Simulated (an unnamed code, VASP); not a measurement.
Two plane-wave programs on NaSc3

```
CELL_PARAMETERS angstrom
4.23504 0.00000 0.00000
0.00000 4.23504 0.00000
0.00000 0.00000 4.19151
ATOMIC_POSITIONS crystal
Na 0.00000 0.00000 0.00000
Sc 0.00000 0.50000 0.50000
Sc 0.50000 0.00000 0.50000
Sc 0.50000 0.50000 0.00000
```

Alike in both runs: task relaxation of cell and atoms; functional PBE; k mesh 4 × 4 × 4; occupations gaussian, width 0.1 eV; no spin polarisation.

|  | VASP | unnamed code |
| --- | --- | --- |
| version | VASP 6.6.1 | unnamed code |
| potentials or method | VASP PAW PBE potentials, release 64 (Na_pv, Sc_sv), cutoff 500 eV | scalar-relativistic, plane waves, PAW |
| valence electrons in the cell | 40 | 42 |

```csv
,VASP,unnamed code,unnamed code less VASP
"gap on the k mesh at the Fermi level, each at its own relaxed structure (eV)",none,none,-
relaxed volume (Å³/atom),25.90,25.97,+0.072
relaxed cell length with the largest relative difference (Å),4.668,4.684,+0.0158
```

A gap of «none» marks a metal or a gap that the smearing closes. VASP's potentials hold 40 valence electrons a cell and the unnamed code's 42, so a difference there can come from the potentials and not from the codes.

The k mesh is coarse, so the values compare programs but aren't converged. Noted on VASP's run: the volume moved by over 15 %.

Run times:

- unnamed code: 17 s of wall time on 1 thread of an Intel Xeon Platinum 8488C (Sapphire Rapids), started by `dft run input.yaml --threads 1 --pin off --max-ram 2560MiB --backend cpu --events-out ev --progress --plain --runs-dir out`.

Each time is that of a single run on a host shared with other jobs, which can slow it. The unnamed code's time covers its whole relaxation, of 7 steps. The unnamed code was a development build.
